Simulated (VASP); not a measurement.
InAs: single point with PBE+D3(BJ)

The system is InAs, a slab with vacuum.

```
In As
1.0
     4.42932    0.00000    0.00000
    -2.21466    3.83590    0.00000
     0.00000    0.00000   28.00000
In As
1 1
Direct
  0.33333 0.66667 0.50932
  0.66667 0.33333 0.49068
```

```yaml
Program: VASP 6.6.1
Task: single point
Functional: PBE
Dispersion: D3(BJ)
Potentials_or_basis: VASP PAW PBE potentials, release 64 (In_d, As)
Cutoff: 400 eV
k_mesh: 6 × 6 × 1
Occupations: gaussian, width 0.1 eV
Spin: no spin polarisation
Dipole_correction: yes
Further_INCAR_settings: ALGO = Normal; EDIFF = 1e-06; NBANDS = 16; NELMDL = -8
```

```
Largest force              : 0.188 eV/Å
Band gap on the k mesh     : 0.23 eV (least direct gap 0.52 eV)
Dispersion energy per atom : -0.127 eV
```

Forces on the atoms (eV/Å):
```
In   0.000  0.000  0.188
As   0.000  0.000 -0.188
```

Levels at points of the mesh, in eV from the valence-band top:
```
           k point  band 6  band 7  band 8  band 9  band 10  band 11  band 12  band 13
(0.00, 0.00, 0.00)  -10.39   -2.07   -0.29   -0.29     0.23     3.44     4.69     4.69
(0.50, 0.00, 0.00)   -9.43   -5.11   -1.47   -0.37     1.68     2.50     5.89     6.51
```

Run time: 77 s on 1 thread of Intel Xeon 8481C, on a shared host, peak memory 0.45 GiB.

Caveat: semilocal functionals underestimate gaps, and a narrow one can read as zero; spin-orbit coupling is left out, which moves the levels of the heavy elements.
